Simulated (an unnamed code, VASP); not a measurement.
Two plane-wave programs on SnTe3

```
Sn Te
1.0
     0.00000    6.41745    6.41745
     6.41745    0.00000    6.41745
     6.41745    6.41745    0.00000
Sn Te
2 6
Direct
  0.00000 0.00000 0.00000
  0.25000 0.25000 0.25000
  0.12500 0.12500 0.12500
  0.12500 0.12500 0.62500
  0.12500 0.62500 0.12500
  0.62500 0.12500 0.12500
  0.75000 0.75000 0.75000
  0.50000 0.50000 0.50000
```

Alike in both runs: functional PBE; k mesh 4 × 4 × 4; occupations gaussian, width 0.1 eV; no spin polarisation.

The unnamed code relaxed the structure, and its values are those at the end. VASP's run is a single point on that final structure, the one shown.

|  | VASP | unnamed code |
| --- | --- | --- |
| version | VASP 6.6.1 | unnamed code |
| potentials or method | VASP PAW PBE potentials, release 64 (Sn_d, Te) | scalar-relativistic, plane waves, PAW |
| plane-wave cutoff (eV) | 520 | 420 |
| valence electrons in the cell | 64 | 124 |

```tsv
	VASP	unnamed code	unnamed code less VASP
gap on the k mesh at the Fermi level (eV)	none	none	-
pressure (GPa)	0.2	0.2	+0.01
```

A gap of «none» marks a metal or a gap that the smearing closes. VASP's potentials hold 64 valence electrons a cell and the unnamed code's 124, so a difference there can come from the potentials and not from the codes.

Neither program's run includes spin-orbit coupling.

Cost of the runs:

- unnamed code: 179 s of wall time on 1 thread of an Intel Xeon at 2.7 GHz, started by `dft run input.yaml --threads 1 --pin off --max-ram 2560MiB --backend cpu --events-out ev --progress --plain --runs-dir out`.

Each run was timed once on a host shared with other jobs, which can slow it. The unnamed code's time covers its whole relaxation, of 9 steps. The unnamed code was a development build.
